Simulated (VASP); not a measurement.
Wanted: the native input for a VASP 6.6.1 run.

```yaml
Task: single point
Functional: PBE
Dispersion: D3(BJ)
Potentials_or_basis: VASP PAW PBE potentials, release 64 (Ti_sv, Se, H)
Cutoff: 400 eV
k_mesh: 9 × 9 × 1
Occupations: gaussian, width 0.1 eV
Spin: collinear spin
Starting_moments: "[0.0, 0.0, 0.0, 1.0] μB"
Dipole_correction: yes
Further_INCAR_settings: ALGO = Normal; EDIFF = 1e-06; NBANDS = 24; NELMDL = -8
```

The structure of TiHSe2 lies in POSCAR:

```
TiHSe2
1.0
    3.4841060086      0.0000000000      0.0000000000
   -1.7420530043      3.0173243129      0.0000000000
    0.0000000000      0.0000000000     20.1284963018
Ti Se H
1 2 1
Direct
    0.0000000000      0.0000000000      0.2764363551
    0.3333333333      0.6666666667      0.3541494702
    0.6666666667      0.3333333333      0.1987232399
    1.0000000000      0.0000000000      0.3635888241
```

The input as run:

INCAR

```
SYSTEM = TiHSe2
PREC = Accurate ; ENCUT = 400
EDIFF = 1E-6 ; ISMEAR = 0
SIGMA = 0.1 ; LREAL = .False.
LASPH = .True. ; NELM = 200
ALGO = Normal ; ISIF = 2
LWAVE = .False. ; LCHARG = .False.
ISPIN = 2 ; MAGMOM = 0 0 0 1
LORBIT = 11 ; LMAXMIX = 4
LDIPOL = .True. ; IDIPOL = 3
DIPOL = 0.5 0.5 0.298 ; GGA = PE
IVDW = 12 ; NBANDS = 24
GGA_COMPAT = .False. ; NELMDL = -8
```

KPOINTS

```
regular mesh
0
Gamma
  9 9 1
  0 0 0
```

Potentials or basis: VASP PAW PBE potentials, release 64 (Ti_sv, Se, H).

Command:

```console
$ cat potpaw_PBE.64/Ti_sv/POTCAR potpaw_PBE.64/Se/POTCAR potpaw_PBE.64/H/POTCAR > POTCAR
$ mpirun -np 1 vasp_std > vasp.out
```

It gave:

The largest force is 1.100 eV/Å, the net moment is 0.00 μB per cell and the valence electrons inside the program's atomic spheres are Ti 10.31; Se 3.88, 3.87; H 0.51. The dispersion energy per atom is -0.257 eV.

Run time: 6.5 min on 1 thread of Intel Xeon 8259CL, on a shared host, peak memory 0.37 GiB.
